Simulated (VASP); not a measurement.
Runs of VASP 6.6.1 on GaN. The structure is that of space group Imm2 (No. 44), or close to it. The cells are those of the table. 

```csv
cell,gap on the mesh (eV),pressure (GPa),largest force (eV/Å)
"a = 3.189, b = 3.189, c = 3.366 Å, angles 58.1, 58.1, 56.3°, 2 atoms",1.27,8.3,1.00
"a = 3.189, b = 3.189, c = 3.336 Å, angles 58.5, 58.5, 56.9°, 2 atoms",1.38,(b),0.82
"a = 3.190, b = 3.190, c = 3.396 Å, angles 57.8, 57.8, 55.6°, 2 atoms",1.15,(d),(a)
"a = 3.191, b = 3.191, c = 2.948 Å, angles 62.5, 62.5, 64.9°, 2 atoms",1.01,10.9,(c)
```

Alike in all rows: task single point; level PBE; potentials or basis VASP PAW PBE potentials, release 64 (Ga_d, N); no spin polarisation; k mesh 10 × 10 × 10; cutoff (eV) 520; smearing gaussian 0.05 eV.

Task: Estimate the missing entries.

Result: (a) 1.19; (b) 7.3; (c) 1.38; (d) 9.5.

Caveats: forces of over 1 eV/Å act on the atoms, so gaps and moduli don't describe the material at rest (some runs).

A k mesh can miss the band edges, and the runs leave out spin-orbit coupling on Ga.

Run times: 4 timed runs behind this (PBE single point; inputs of 2 atoms) took 36 to 47 s of wall time each, on one MPI rank of Intel Xeon 6975P-C. Launch command: `mpirun -np 1 vasp_std > vasp.out`. The hosts were shared with other jobs, which can slow a run.
